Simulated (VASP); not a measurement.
PbO, 4 atoms in the cell. Symmetry: P4/nmm, No. 129, tetragonal system. The conventional cell has a = 3.990 Å, b = 3.990 Å, c = 5.010 Å, α = 90.00°, β = 90.00°, γ = 90.00°. Within 3.1 Å of Pb (site symmetry 4mm) lie 4 O at 2.33 Å. Within 3.1 Å of O (site symmetry -4m2) lie 4 Pb at 2.33 Å and 4 O at 2.82 Å. 

- Program: VASP 6.6.1
- Task: relaxation of cell and atoms
- Functional: PBEsol
- Potentials or basis: VASP PAW PBE potentials, release 64 (Pb_d, O)
- Cutoff: 600 eV
- k mesh: 8 × 8 × 6
- Occupations: gaussian, width 0.02 eV
- Spin: no spin polarisation
- Dipole correction: no
- Further INCAR settings: ALGO = Normal; EDIFF = 1e-07; IBRION = 2; EDIFFG = -0.01; NSW = 80; ISIF = 3

Potentials or basis: VASP PAW PBE potentials, release 64 (Pb_d, O).

Launch:

```bash
$ cat potpaw_PBE.64/Pb_d/POTCAR potpaw_PBE.64/O/POTCAR > POTCAR
$ mpirun -np 1 vasp_std > vasp.out
```

Hardware: 1 thread of Oxide Virtual Turin-like Processor, on a shared host.

**Question.** How long does it take, and how much memory?

**Answer.** It took 22 min on 1 thread of Oxide Virtual Turin-like Processor (shared host), peak memory 0.25 GiB. Counts: scf iterations 123, k points 60, ion steps 16.
